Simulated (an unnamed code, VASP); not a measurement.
## Ru2F: VASP beside the unnamed code

```
Ru F
1.0
     2.64916    0.00000    0.00000
     0.12388    4.78815    0.00000
     0.28879    1.45980    6.25150
Ru F
4 2
Direct
  0.24674 0.20115 0.90186
  0.74639 0.77767 0.45665
  0.75326 0.79885 0.09814
  0.25361 0.22233 0.54335
  0.75393 0.60712 0.82260
  0.24607 0.39288 0.17740
```

Change from the starting cell: the structure that the rattled cell fell into.

Alike in both runs: task single point; functional PBE; k mesh 6 × 4 × 4; occupations gaussian, width 0.1 eV; no spin polarisation.

|  | VASP | unnamed code |
| --- | --- | --- |
| version | VASP 6.6.1 | unnamed code |
| potentials or method | VASP PAW PBE potentials, release 64 (Ru_pv, F) | scalar-relativistic, plane waves, PAW |
| plane-wave cutoff (eV) | 520 | 420 |
| valence electrons in the cell | 70 | 78 |

```csv
,VASP,unnamed code,unnamed code less VASP
gap on the k mesh at the Fermi level (eV),none,none,-
pressure (GPa),4.5,4.3,-0.15
"traceless stress, the component that is largest in VASP (GPa)",3.60,3.46,-0.135
rms of the force components (eV/Å),0.199,0.169,-0.0301
```

Atom by atom the forces differ by 0.040 eV/Å (rms over components). A gap of «none» marks a metal or a gap that the smearing closes. VASP's potentials hold 70 valence electrons a cell and the unnamed code's 78, so a difference there can come from the potentials and not from the codes.

The k mesh is coarse, so the values compare programs but aren't converged.

Time and hardware:

|  | VASP | unnamed code |
| --- | --- | --- |
| wall time | not given | 6.3 s |
| run on | 1 core | 1 thread |
| processor | Intel Xeon 8259CL | Intel Xeon Platinum 8488C (Sapphire Rapids) |
| launch command | `mpirun -np 1 vasp_std > vasp.out` | `dft run input.yaml --threads 1 --pin off --max-ram 2560MiB --backend cpu --events-out ev --progress --plain --runs-dir out` |

Each run was timed once on a host shared with other jobs, which can slow it. A run may also have computed things that aren't shown. The unnamed code was a development build. These times show the scale of the cost.
